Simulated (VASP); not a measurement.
Set up this calculation in VASP 6.6.1, as the native input.

```
Task                   : single point
Functional             : r2SCAN
Potentials or basis    : VASP PAW PBE potentials, release 64 (Si, Sb, Li_sv)
Cutoff                 : 720 eV
k mesh                 : 5 × 5 × 5, shifted
Occupations            : gaussian, width 0.1322 eV
Spin                   : no spin polarisation
Dipole correction      : no
Further INCAR settings : ALGO = Normal; EDIFF = 1e-06; NBANDS = 13
```

LiSiSb:

```
CELL_PARAMETERS angstrom
0.01025 3.29918 3.33847
3.31542 0.05800 3.29072
3.40441 3.34041 -0.03099
ATOMIC_POSITIONS crystal
Si 0.48760 0.47601 0.51407
Sb 0.00984 0.99772 0.99726
Li 0.24341 0.22796 0.30448
```

One way to write it, as run:

POSCAR

```
LiSiSb
1.0
    0.0102480000      3.2991760000      3.3384690000
    3.3154210000      0.0579980000      3.2907190000
    3.4044050000      3.3404100000     -0.0309860000
Si Sb Li
1 1 1
Direct
    0.4875980000      0.4760070000      0.5140680000
    0.0098370000      0.9977230000      0.9972570000
    0.2434120000      0.2279630000      0.3044760000
```

INCAR.step1

```
SYSTEM = LiSiSb
PREC = Accurate
ENCUT = 720
ISMEAR = 0
SIGMA = 0.1322
LREAL = .FALSE.
LASPH = .TRUE.
NELM = 120
NBANDS = 13
GGA = PE
ALGO = Normal
EDIFF = 1E-5
LWAVE = .TRUE.
LCHARG = .FALSE.
GGA_COMPAT = .FALSE.
```

INCAR.step2

```
SYSTEM = LiSiSb
PREC = Accurate
ENCUT = 720
EDIFF = 1E-6
ISMEAR = 0
SIGMA = 0.1322
LREAL = .FALSE.
LASPH = .TRUE.
NELM = 120
ALGO = Normal
ISIF = 2
LWAVE = .FALSE.
LCHARG = .FALSE.
METAGGA = R2SCAN
LMIXTAU = .TRUE.
NBANDS = 13
ISTART = 1
GGA_COMPAT = .FALSE.
```

KPOINTS

```
Automatic mesh
0
Gamma
  5 5 5
  0 0.5 0.5
```

Potentials or basis: VASP PAW PBE potentials, release 64 (Si, Sb, Li_sv).

The run is started by

```sh
$ cat potpaw_PBE.64/Si/POTCAR potpaw_PBE.64/Sb/POTCAR potpaw_PBE.64/Li_sv/POTCAR > POTCAR
$ cp INCAR.step1 INCAR
$ mpirun -np 1 vasp_std > vasp.out
$ cp INCAR.step2 INCAR
$ mpirun -np 1 vasp_std > vasp.out
```

It gave:

```json
{
  "Pressure": "-7.0 GPa",
  "Largest force": "0.487 eV/Å",
  "Band gap on the k mesh": "0.06 eV"
}
```

Caveat: the cell stands under tension; semilocal functionals underestimate gaps, and a narrow one can read as zero; the PAW data sets were made with another functional, which shifts forces and pressure a little; spin-orbit coupling is left out, which moves the levels of the heavy elements; a shifted mesh leaves out Γ, where band edges can lie.

Wall time 5.8 min on 1 thread of Intel Xeon 8481C (shared host), peak memory 0.35 GiB.
